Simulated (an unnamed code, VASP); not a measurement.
# Two plane-wave programs on MnPb7O8

```
Pb Mn O
1.0
     8.00780    0.00000    0.00000
     0.00000    8.00780    0.00000
     0.00000    0.00000    5.07120
Pb Mn O
7 1 8
Direct
  0.00000 0.25000 0.23360
  0.50000 0.25000 0.23360
  0.50000 0.75000 0.23360
  0.25000 0.00000 0.76640
  0.25000 0.50000 0.76640
  0.75000 0.00000 0.76640
  0.75000 0.50000 0.76640
  0.00000 0.75000 0.23360
  0.00000 0.00000 0.00000
  0.00000 0.50000 0.00000
  0.50000 0.00000 0.00000
  0.50000 0.50000 0.00000
  0.25000 0.25000 0.00000
  0.25000 0.75000 0.00000
  0.75000 0.25000 0.00000
  0.75000 0.75000 0.00000
```

Alike in both runs: task single point; functional PBE; k mesh 2 × 2 × 2; occupations gaussian, width 0.02 eV; collinear spin; Hubbard terms Mn d U = 3.9 eV.

```csv
,VASP,unnamed code
version,VASP 6.6.1,unnamed code
potentials or method,"VASP PAW PBE potentials, release 64 (Pb_d, Mn_pv, O)","PAW, plane waves, scalar-relativistic"
plane-wave cutoff (eV),520,420
valence electrons in the cell,159,161
```

The unnamed code gave:

```
gap on the k mesh at the Fermi level (eV)                     : 0.87
pressure (GPa)                                                : 0.4
rms of the force components (eV/Å)                            : 0.524
net moment per atom (μB)                                      : 0.31
size of the moment on the site where the two differ most (μB) : 4.36
```

Estimate VASP's values.

gap on the k mesh at the Fermi level (eV): 0.91; pressure (GPa): 0.4; rms of the force components (eV/Å): 0.528; net moment per atom (μB): 0.31; size of the moment on the site where the two differ most (μB): 4.63.

Site moments also hang on the region over which each program counts them. The programs project onto different local orbitals, so the same U acts differently, and such runs can settle in different states. VASP's potentials hold 159 valence electrons a cell and the unnamed code's 161, so a difference there can come from the potentials and not from the codes. The unnamed code's warnings: specified occupation not kept.

The k mesh is coarse, so the values compare programs but aren't converged. Neither program's run includes spin-orbit coupling.

Cost of the runs:

- unnamed code: 19 s of wall time on 4 threads of an Arm Neoverse V2, started by `dft run input.yaml --threads 4 --pin off --max-ram 9216MiB --backend cpu --events-out ev --progress --plain --runs-dir out`.

Each time is that of a single run on a shared host, so it is rough. A time includes anything else that the run computed. The unnamed code was a development build. These times show the scale of the cost.
